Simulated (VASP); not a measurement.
Y2PbF2:

```
CELL_PARAMETERS angstrom
4.21081 0.00000 0.00000
0.00000 4.21081 0.00000
0.00000 0.00000 5.65811
ATOMIC_POSITIONS crystal
Y 0.50000 0.00000 0.50000
Y 0.00000 0.50000 0.50000
Pb 0.00000 0.00000 0.00000
F 0.50000 0.50000 0.70532
F 0.50000 0.50000 0.29468
```

The cell was built from a structure type or drawn by symmetry, and may not be a known phase.

- Program: VASP 6.6.1
- Task: relaxation of cell and atoms
- Functional: PBE
- Potentials or basis: VASP PAW PBE potentials, release 64 (Y_sv, Pb_d, F)
- Cutoff: 600 eV
- k mesh: 4 × 4 × 4
- Occupations: gaussian, width 0.1 eV
- Spin: no spin polarisation

At the start: pressure 4.8 GPa; volume 20.06 Å³/atom.

Where does the relaxation end?

Over 13 steps the energy falls by 175.5 meV/atom and the volume is 20.24 Å³/atom (+0.9 %); space group P4/mmm (No. 123, to 0.1 Å) before and after.

Step by step:
```tsv
step	energy change (eV)	largest force (eV/Å)	pressure (GPa)	volume (Å³)
1	0.0000	0.2796	4.77	100.32
2	-0.4315	0.0339	-1.25	109.01
3	-0.4591	0.2377	-2.80	112.17
4	-0.5857	0.9909	-1.31	108.04
5	-0.6195	1.6200	-0.04	105.29
6	-0.7176	1.2958	0.25	103.49
7	-0.8529	0.3715	2.34	97.99
8	-0.8546	0.4834	2.05	98.52
9	-0.8764	0.0476	0.25	100.69
10	-0.8767	0.0021	0.08	100.93
11	-0.8767	0.0065	0.02	100.98
12	-0.8772	0.0103	-0.03	101.08
13	-0.8775	0.0337	-0.11	101.21
```

Final structure:
```
CELL_PARAMETERS angstrom
4.65121 0.00000 0.00000
0.00000 4.65121 0.00000
0.00000 0.00000 4.67827
ATOMIC_POSITIONS crystal
Y 0.50000 0.00000 0.50000
Y 0.00000 0.50000 0.50000
Pb 0.00000 0.00000 0.00000
F 0.50000 0.50000 0.73265
F 0.50000 0.50000 0.26735
```

Caveat: the k points lie up to 0.34 Å⁻¹ apart in the final cell, too coarse for converged energies and pressures of a metal; a cell axis changed by over 15 % at a fixed basis, so the end point is rough.

The PBE cell relaxation behind this (5 atoms in its input) took 17 min on one MPI rank of Intel Xeon Platinum 8488C (Sapphire Rapids). Command: `mpirun -np 1 vasp_std > vasp.out`. The host was shared with other jobs.
